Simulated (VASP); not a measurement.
Input of a VASP 6.6.1 run:

The input INCAR:

```
PREC = Accurate
ENCUT = 520
EDIFF = 1E-6
ISMEAR = -1
SIGMA = 0.05
LREAL = False
LASPH = True
NELM = 80
ALGO = Normal
ISIF = 2
LWAVE = False
LCHARG = False
NBANDS = 58
```

File KPOINTS:

```
regular mesh
0
Gamma
  4 4 4
```

POSCAR

```
Ge
1.0
    0.0000000000      5.6578200000      5.6578200000
    5.6578200000      0.0000000000      5.6578200000
    2.8289100000      2.8289100000      0.0000000000
Ge
7
Direct
    0.1004489362      0.1084451255      0.2911057616
   -0.0002685663      0.4901369255      0.0101316408
    0.1162519310      0.6356885691      0.2480596767
    0.5245509755      0.0165547861     -0.0411059383
    0.8125000442      0.0625002209      0.1249997349
    0.5087481574      0.4893113425      0.0019405001
    0.6252685663      0.6348630745      0.2398683592
```

Potentials or basis: VASP PAW LDA potentials, release 64 (Ge_d).

Launch:

```bash
$ cat potpaw_LDA.64/Ge_d/POTCAR > POTCAR
$ mpirun -np 1 vasp_std > vasp.out
```

Estimate the largest force.

0.053 eV/Å.

Estimate the pressure.

-7.0 GPa.

Stress tensor (GPa, compression positive):
```
-7.00  0.63  1.10
 0.63 -7.00 -1.10
 1.10 -1.10 -6.89
```

Caveat: the k points lie up to 0.39 Å⁻¹ apart, too coarse for converged energies and pressures of a metal.

Cost: the LDA single point behind this (7 atoms in its input) took 4.6 min (wall time) on one MPI rank of Intel Xeon Platinum 8259CL (Skylake/Cascade Lake). The host was shared with other jobs, which can slow a run.
